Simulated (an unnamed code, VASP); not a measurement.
**Two plane-wave programs on Ba2ZrO3**

INCAR

```
PREC = Accurate
ENCUT = 1340
EDIFF = 1E-6
ISMEAR = 0
SIGMA = 0.1
LREAL = F
LASPH = T
NELM = 120
ALGO = Normal
ISIF = 2
LWAVE = F
LCHARG = F
GGA = PE
NBANDS = 34
GGA_COMPAT = F
```

Contents of KPOINTS:

```
regular mesh
0
Gamma
  6 6 4
```

File POSCAR:

```
Ba2ZrO3
1.0
    5.5929791000      0.0000000000      0.0000000000
   -2.7964895500      4.8436619800      0.0000000000
    0.0000000000      0.0000000000      4.5934974100
Ba Zr O
2 1 3
Direct
    0.6666666700      0.3333333300      0.0000000000
    0.3333333300      0.6666666700      0.0000000000
    0.0000000000      0.0000000000      0.0000000000
    0.0000000000      0.5000000000      0.5000000000
    0.5000000000      0.5000000000      0.5000000000
    0.5000000000      0.0000000000      0.5000000000
```

Input for the unnamed code:

```yaml
crystal:
  lattice:
    - [5.5929791, 0.0, 0.0]
    - [-2.79648955, 4.84366198, 0.0]
    - [0.0, 0.0, 4.59349741]
  atoms:
    - { symbol: Ba, position: [0.66666667, 0.33333333, 0.0] }
    - { symbol: Ba, position: [0.33333333, 0.66666667, 0.0] }
    - { symbol: Zr, position: [0.0, 0.0, 0.0] }
    - { symbol: O, position: [0.0, 0.5, 0.5] }
    - { symbol: O, position: [0.5, 0.5, 0.5] }
    - { symbol: O, position: [0.5, 0.0, 0.5] }
basis:
  ecutwfc: 420
kpoints:
  mp_grid: { grid: [6, 6, 4] }
hamiltonian:
  xc: pbe
scf:
  occupations: { method: gaussian, width: 0.1 }
  lower_state_search: "off"
output:
  forces: true
  stress: true
  eigenvalues: true
```

Change from the starting cell: species swapped into the LaCo3Ni2 type (P6/mmm, No. 191).

Alike in both runs: task single point; functional PBE; k mesh 6 × 6 × 4; occupations gaussian, width 0.1 eV; no spin polarisation.

|  | VASP | unnamed code |
| --- | --- | --- |
| version | VASP 6.6.1 | unnamed code |
| potentials or method | VASP PAW PBE potentials, release 64 (Ba_sv, Zr_sv, O_h) | scalar-relativistic, plane waves, PAW |
| plane-wave cutoff (eV) | 1340 | 420 |
| valence electrons in the cell | 50 | 50 |

|  | VASP | unnamed code | unnamed code less VASP |
| --- | --- | --- | --- |
| gap on the k mesh at the Fermi level (eV) | none | none | - |
| pressure (GPa) | 0.8 | -1.1 | -1.81 |
| traceless stress, the component that is largest in VASP (GPa) | -25.52 | -25.60 | -0.079 |

A gap of «none» marks a metal or a gap that the smearing closes. The functional is the same, so the differences come from potentials, cutoffs and numerics.

Spin-orbit coupling is off throughout.

Cost of the runs:

|  | unnamed code | VASP |
| --- | --- | --- |
| wall time | 6 s | not given |
| run on | 1 thread | 1 core |
| processor | Arm Neoverse V1 | Intel Xeon Platinum 8259CL (Skylake/Cascade Lake) |
| launch command | `dft run input.yaml --threads 1 --pin off --max-ram 2560MiB --backend cpu --events-out ev --progress --plain --runs-dir out` | `mpirun -np 1 vasp_std > vasp.out` |

Each run was timed once on a host shared with other jobs, which can slow it. A run may also have computed things that aren't shown. The unnamed code was a development build. These times show the scale of the cost.
